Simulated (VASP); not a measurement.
Wanted: the native input for a VASP 6.6.1 run.

| Quantity | Value |
| --- | --- |
| Task | single point |
| Functional | PBEsol |
| Potentials or basis | VASP PAW PBE potentials, release 64 (Pd) |
| Cutoff | 500 eV |
| k mesh | 19 × 19 × 17 |
| Occupations | fermi-dirac, width 0.05 eV |
| Spin | no spin polarisation |
| Dipole correction | no |
| Further INCAR settings | ALGO = Normal; EDIFF = 1e-06; NBANDS = 11 |

The structure of Pd lies in POSCAR:

```
Pd
1.0
    2.3357228018      0.0000000000      0.0000000000
   -1.1678614009      2.0227952826      0.0000000000
    0.0000000000      0.0000000000      2.2505283324
Pd
1
Direct
    0.0000000000      0.0000000000      0.0000000000
```

This isn't the form of Pd at room conditions, which is fcc.

The input as run:

INCAR

```
  PREC = Accurate
  ENCUT = 500
  EDIFF = 1E-6
  ISMEAR = -1
  SIGMA = 0.05
  LREAL = False
  LASPH = True
  NELM = 120
  ALGO = Normal
  ISIF = 2
  LWAVE = False
  LCHARG = True
  GGA = PS
  LELF = True
  LVHAR = True
  NBANDS = 11
  GGA_COMPAT = False
```

KPOINTS

```
regular mesh
0
Gamma
  19 19 17
```

Potentials or basis: VASP PAW PBE potentials, release 64 (Pd).

Command:

```bash
$ cat potpaw_PBE.64/Pd/POTCAR > POTCAR
$ mpirun -np 1 vasp_std > vasp.out
```

It gave:

| Item | Value |
| --- | --- |
| Pressure | 188.1 GPa |
| Band gap on the k mesh | zero (bands 5 and 6 overlap by 4.45 eV) |

Caveat: the cell stands under pressure; the PAW data sets were made with another functional, which shifts forces and pressure a little.

It took 28 s on 1 thread of Intel Xeon 8259CL, with other jobs on the host, peak memory 0.15 GiB.
